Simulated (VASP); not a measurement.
Here is a VASP 6.6.1 calculation.

INCAR

```
SYSTEM = Hf
PREC = Accurate ; ENCUT = 500
EDIFF = 1E-6 ; ISMEAR = 0
SIGMA = 0.1 ; LREAL = .False.
LASPH = .True. ; NELM = 120
ALGO = Normal ; ISIF = 2
LWAVE = .False. ; LCHARG = .False.
GGA = PS ; NBANDS = 11
GGA_COMPAT = .False.
```

KPOINTS

```
Automatic mesh
0
Gamma
  18 18 18
  0 0 0
```

File POSCAR:

```
Hf
1.0
   -1.5393526023      1.5393526023      1.5393526023
    1.5393526023     -1.5393526023      1.5393526023
    1.5393526023      1.5393526023     -1.5393526023
Hf
1
Direct
    0.0000000000      0.0000000000      0.0000000000
```

Potentials or basis: VASP PAW PBE potentials, release 64 (Hf_pv).

Launch:

```console
$ cat potpaw_PBE.64/Hf_pv/POTCAR > POTCAR
$ mpirun -np 1 vasp_std > vasp.out
```

(1) Estimate the pressure.

(2) What does it give for the band gap on the k mesh?

Answers

(1) 74.6 GPa.

(2) zero (bands 5 and 6 overlap by 2.89 eV).

Caveat: the cell stands under pressure; the PAW data sets were made with another functional, which shifts forces and pressure a little; spin-orbit coupling is left out, which moves the levels of the heavy elements.

Timing: the PBEsol single point behind this took 16 s on one MPI rank of Intel Xeon 8259CL. The host was shared with other jobs, which can slow a run.
